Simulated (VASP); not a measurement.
# WS2 (P2_1/m) in VASP: single point with LDA

Aim: the single point of WS2 with LDA.

Everything below comes from runs of VASP 6.6.1. Logs are shortened: lines on timing, memory, paths and dates and some standing lists are left out, and cuts for length are marked.

## Step 1: The cell of the first run

Symmetry: P2_1/m, No. 11, monoclinic system. Conventional cell: a = 5.708 Å, b = 3.119 Å, c = 12.130 Å, α = 90.00°, β = 93.81°, γ = 90.00°. Within 3.4 Å of S (site symmetry m) lie 3 W at 2.50 to 2.52 Å and 10 S at 3.09 to 3.35 Å. S (site symmetry m) has 3 W at 2.43 Å and 9 S at 3.12 to 3.42 Å within 3.5 Å. Within 3.5 Å of S (site symmetry m) lie 3 W at 2.43 Å and 9 S at 3.12 to 3.42 Å. Within 3.4 Å of S (site symmetry m) lie 3 W at 2.50 to 2.52 Å and 10 S at 3.09 to 3.34 Å. Within 3.2 Å of W (site symmetry m) lie 6 S at 2.43 to 2.52 Å and 4 W at 2.59 to 3.12 Å. W (site symmetry m) has 6 S at 2.43 to 2.52 Å and 4 W at 2.60 to 3.12 Å within 3.2 Å.

## Step 2: Single point, LDA

Input file INCAR:

```
SYSTEM = WS2
PREC = Accurate
ENCUT = 500
EDIFF = 1E-6
ISMEAR = 0
SIGMA = 0.1
LREAL = .False.
LASPH = .True.
NELM = 120
ALGO = Normal
ISIF = 2
LWAVE = .False.
LCHARG = .True.
GGA = CA
LELF = .True.
LVHAR = .True.
NBANDS = 64
GGA_COMPAT = .False.
```

Input file KPOINTS:

```
regular mesh
0
Gamma
  4 6 2
  0 0 0
```

Input file POSCAR:

```
WS2
1.0
    5.7079011620      0.0000000000     -0.0699870027
    0.0000000000      3.1187628856      0.0000000000
   -0.6576150557      0.0000000000     12.1120673486
S W
8 4
Direct
    0.4128188852      0.0000000000      0.8952410172
    0.5871811148      0.5000000000      0.1047589828
    0.9050707917      0.5000000000      0.8470485755
    0.0949292083      0.0000000000      0.1529514246
    0.4427331204      0.5000000000      0.6523792675
    0.5572668796      0.0000000000      0.3476207325
    0.9444726609      0.0000000000      0.6050976720
    0.0555273391      0.5000000000      0.3949023280
    0.8181143092      0.0000000000      0.9921513640
    0.1818856908      0.5000000000      0.0078486360
    0.6802434265      0.5000000000      0.4934677338
    0.3197565736      0.0000000000      0.5065322662
```

Potentials or basis: VASP PAW LDA potentials, release 64 (S, W_sv).

Launch:

```sh
$ cat potpaw_LDA.64/S/POTCAR potpaw_LDA.64/W_sv/POTCAR > POTCAR
$ mpirun -np 1 vasp_std > vasp.out
```

OUTCAR:

```text
SYSTEM = WS2
   PREC = Accurate
   ENCUT = 500
   EDIFF = 1E-6
   ISMEAR = 0
   LREAL = .False.
   LASPH = .True.
   NELM = 120
   ISIF = 2
   GGA = CA

 ion  position               nearest neighbor table
   1  0.413  0.000  0.895-  10 2.50  10 2.50   9 2.52
   2  0.587  0.500  0.105-   9 2.50   9 2.50  10 2.52
   3  0.905  0.500  0.847-  10 2.43   9 2.43   9 2.43
   4  0.095  0.000  0.153-   9 2.43  10 2.43  10 2.43
   5  0.443  0.500  0.652-  12 2.43  12 2.43  11 2.43
   6  0.557  0.000  0.348-  11 2.43  11 2.43  12 2.43
   7  0.944  0.000  0.605-  11 2.50  11 2.50  12 2.52
   8  0.056  0.500  0.395-  12 2.50  12 2.50  11 2.52
   9  0.818  0.000  0.992-   4 2.43   3 2.43   3 2.43   2 2.50   2 2.50   1 2.52  10 2.59  10 2.59

  10  0.182  0.500  0.008-   3 2.43   4 2.43   4 2.43   1 2.50   1 2.50   2 2.52   9 2.59   9 2.59

  11  0.680  0.500  0.493-   6 2.43   6 2.43   5 2.43   7 2.50   7 2.50   8 2.52  12 2.60  12 2.60

  12  0.320  0.000  0.507-   5 2.43   5 2.43   6 2.43   8 2.50   8 2.50   7 2.52  11 2.60  11 2.60

  LATTYP: Found a simple monoclinic cell.
 ALAT       =     5.7083302161
 B/A-ratio  =     0.5463529207
 C/A-ratio  =     2.1249482940
 COS(beta)  =    -0.0664527520

  Lattice vectors:

 A1 = (   5.7079011620,   0.0000000000,  -0.0699870027)
 A2 = (   0.0000000000,   3.1187628856,   0.0000000000)
 A3 = (  -0.6576150557,   0.0000000000,  12.1120673486)

Analysis of symmetry for initial positions (statically):
=====================================================================
 Subroutine PRICEL returns:
 Original cell was already a primitive cell.

 Routine SETGRP: Setting up the symmetry group for a
 simple monoclinic supercell.

 Subroutine GETGRP returns: Found  4 space group operations
 (whereof  2 operations were pure point group operations)
 out of a pool of  4 trial point group operations.

The static configuration has the point symmetry C_1h.
 The point group associated with its full space group is C_2h.

Analysis of symmetry for dynamics (positions and initial velocities):
=====================================================================
 Subroutine PRICEL returns:
 Original cell was already a primitive cell.

 Routine SETGRP: Setting up the symmetry group for a
 simple monoclinic supercell.

 Subroutine GETGRP returns: Found  4 space group operations
[... 131 lines left out ...]
   POTIM  = 0.5000    time-step for ionic-motion
   TEBEG  =    0.0;   TEEND  =   0.0 temperature during run
   PSTRESS=    0.0 pullay stress
   NELECT =     104.0000    total number of electrons
   NUPDOWN=      -1.0000    fix difference up-down
   EMIN   =  10.00;   EMAX   =-10.00  energy-range for DOS
   EFERMI =   0.00;   METHOD = LEGACY
   ISMEAR =     0;   SIGMA  =   0.10  broadening in eV -4-tet -1-fermi 0-gaus
   EFERMI_NEDOS =   21; number of points for ismear=-14 and -15
   IALGO  =     38    algorithm
   IMIX   =      4    mixing-type and parameters
     AMIX     =   0.40;   BMIX     =  1.00
     AMIX_MAG =   1.60;   BMIX_MAG =  1.00
  volume/ion in A,a.u.               =      17.96       121.17
  Fermi-wavevector in a.u.,A,eV,Ry     =   1.284172  2.426734 22.437350  1.649099
  Thomas-Fermi vector in A             =   2.416382
   LORBIT       =      0    0 simple, 1 ext, 2 COOP (PROOUT), +10 PAW based schemes
   GGA     = CA    functional components
   LHFCALC =     F    Hartree Fock is set to
   AEXX    =    0.0000 exact exchange contribution
   IVDW    =     0    specifies the selected vdW correction
   LEPSILON=     F    determine dielectric tensor
   LRPA    =     F    only Hartree local field effects (RPA)
 non-spin polarized calculation
 Gauss-broadening in eV      SIGMA  =   0.10
  energy-cutoff  :      500.00
  volume of cell :      215.47
 maximum number of plane-waves:      5512
 NGX is ok and might be reduce to    42

 number of electron     104.0000008 magnetization

 Free energy of the ion-electron system (eV)
  ---------------------------------------------------
  ext. energy  EPLUGINS =         0.00000000
  ---------------------------------------------------
  free energy    TOTEN  =      -101.76733211 eV

  energy without entropy =     -101.74959636  energy(sigma->0) =     -101.75846423

 E-fermi :   6.7914     XC(G=0): -11.2062

 val. band max:        6.7631256334   @ k =  -0.0000   0.0000   0.5000
 cond. band min:       6.8095156276   @ k =   0.5000   0.0000   0.5000
 fundamental gap:      0.0463899942
 Fermi energy:         6.7913967340

 k-point     1 :       0.0000    0.0000    0.0000
  band No.  band energies     occupation
      1     -67.0465      2.00000
      2     -67.0110      2.00000
      3     -66.9265      2.00000
      4     -66.8903      2.00000
      5     -31.9536      2.00000
      6     -31.9184      2.00000
[... 1597 lines left out ...]
     63      10.1854      0.00000
     64      10.1854      0.00000

------------------------ aborting loop because EDIFF is reached ----------------------------------------

  FORCE on cell =-STRESS in cart. coord.  units (eV):
  Direction    XX          YY          ZZ          XY          YZ          ZX
  --------------------------------------------------------------------------------------
  -------------------------------------------------------------------------------------
  Total       -0.7105857     -0.5060981    -10.6266410      0.0000000      0.0000000      0.1360844
  in kB       -5.2837125     -3.7632009    -79.0166711      0.0000000      0.0000000      1.0118846
  external PRESSURE =     -29.3545282 kB  Pullay stress =       0.0000000 kB

 VOLUME and BASIS-vectors are now :
 -----------------------------------------------------------------------------
  energy-cutoff  :      500.00
  volume of cell :      215.47
      direct lattice vectors                 reciprocal lattice vectors
     5.707901162  0.000000000 -0.069987003     0.175312455  0.000000000  0.009518450
     0.000000000  3.118762886  0.000000000     0.000000000  0.320639958  0.000000000
    -0.657615056  0.000000000 12.112067349     0.001013006  0.000000000  0.082617289

 POSITION                                       TOTAL-FORCE (eV/Angst)
 -----------------------------------------------------------------------------------
      1.76761      0.00000     10.81433        -0.356536      0.000000      0.182180
      3.28268      1.55938      1.22775         0.356536      0.000000     -0.182180
      4.60902      1.55938     10.19617        -0.171465      0.000000      1.364373
      0.44126      0.00000      1.84591         0.171465      0.000000     -1.364373
      2.09806      1.55938      7.87068        -0.156789      0.000000     -1.331183
      2.95222      0.00000      4.17140         0.156789      0.000000      1.331183
      4.99304      0.00000      7.26288        -0.403708      0.000000     -0.172150
      0.05725      1.55938      4.77920         0.403708      0.000000      0.172150
      4.01726      0.00000     11.95975        -3.187622      0.000000     -0.471527
      1.03302      1.55938      0.08233         3.187622      0.000000      0.471527
      3.55825      1.55938      5.92931         3.140327      0.000000     -0.696240
      1.49204      0.00000      6.11277        -3.140327      0.000000      0.696240
 -----------------------------------------------------------------------------------
    total drift:                               -0.000001     -0.000000     -0.000000

  FREE ENERGIE OF THE ION-ELECTRON SYSTEM (eV)
  ---------------------------------------------------
  free  energy   TOTEN  =      -101.7673321074 eV

  energy  without entropy=     -101.7495963626  energy(sigma->0) =     -101.75846423
```

stdout:

```text
POSCAR found type information on POSCAR S W
 POSCAR found :  2 types and      12 ions
 scaLAPACK will be used
 LDA part: xc-table for (Slater(with rela. corr.)+CA(PZ))
 , standard interpolation
 POSCAR, INCAR and KPOINTS ok, starting setup
 FFT: planning ... GRIDC
 FFT: planning ... GRID_SOFT
 FFT: planning ... GRID
 WAVECAR not read
 entering main loop
```

Run time: 7.6 min. Hardware: 1 thread of Oxide Virtual Turin-like, shared host; peak memory 0.33 GiB.

Results:

```
Free energy            : -101.7673 eV
Pressure               : -2.9 GPa
Largest force          : 3.222 eV/Å
Band gap on the k mesh : zero (bands 52 and 53 overlap by 0.13 eV)
```

Forces on the atoms (eV/Å):
```
S   -0.357  0.000  0.182
S    0.357  0.000 -0.182
S   -0.171  0.000  1.364
S    0.171  0.000 -1.364
S   -0.157  0.000 -1.331
S    0.157  0.000  1.331
S   -0.404  0.000 -0.172
S    0.404  0.000  0.172
W   -3.188  0.000 -0.472
W    3.188  0.000  0.472
W    3.140  0.000 -0.696
W   -3.140  0.000  0.696
```

Stress tensor (GPa, compression positive):
```
-0.53  0.00  0.10
 0.00 -0.38  0.00
 0.10  0.00 -7.90
```

Levels at points of the mesh, in eV from the Fermi level:
| k point | band 48 | band 49 | band 50 | band 51 | band 52 | band 53 | band 54 | band 55 | band 56 | band 57 |
| --- | --- | --- | --- | --- | --- | --- | --- | --- | --- | --- |
| (0.00, 0.00, 0.00) | -0.45 | -0.25 | -0.23 | 0.04 | 0.06 | 0.30 | 0.52 | 1.42 | 1.63 | 1.88 |
| (0.50, 0.00, 0.00) | -1.31 | -0.85 | -0.83 | -0.79 | -0.64 | 0.04 | 0.06 | 0.60 | 0.66 | 2.42 |
| (0.00, 0.50, 0.00) | -2.12 | -2.02 | -2.02 | -1.66 | -1.66 | 2.27 | 2.27 | 2.45 | 2.45 | 2.71 |
| (0.50, 0.50, 0.00) | -2.25 | -1.03 | -1.03 | -0.94 | -0.94 | 1.99 | 1.99 | 2.18 | 2.18 | 2.99 |
| (0.00, 0.00, 0.50) | -0.86 | -0.06 | -0.03 | 0.03 | 0.05 | 0.38 | 0.44 | 1.40 | 1.53 | 1.99 |
| (0.50, 0.00, 0.50) | -1.30 | -0.86 | -0.84 | -0.66 | -0.43 | 0.02 | 0.09 | 0.66 | 0.69 | 2.27 |
| (0.00, 0.50, 0.50) | -2.09 | -1.83 | -1.83 | -1.80 | -1.80 | 2.17 | 2.17 | 2.48 | 2.48 | 2.69 |
| (0.50, 0.50, 0.50) | -2.24 | -1.03 | -1.03 | -0.94 | -0.94 | 2.03 | 2.03 | 2.10 | 2.10 | 2.94 |

Caveat: the stress differs along the axes, from -8 to -0 GPa; spin-orbit coupling is left out, which moves the levels of the heavy elements; forces of over 1 eV/Å act on the atoms, so gaps and moduli don't describe the material at rest.

The gap in the log of VASP goes by the Fermi energy; the results here count the filled bands.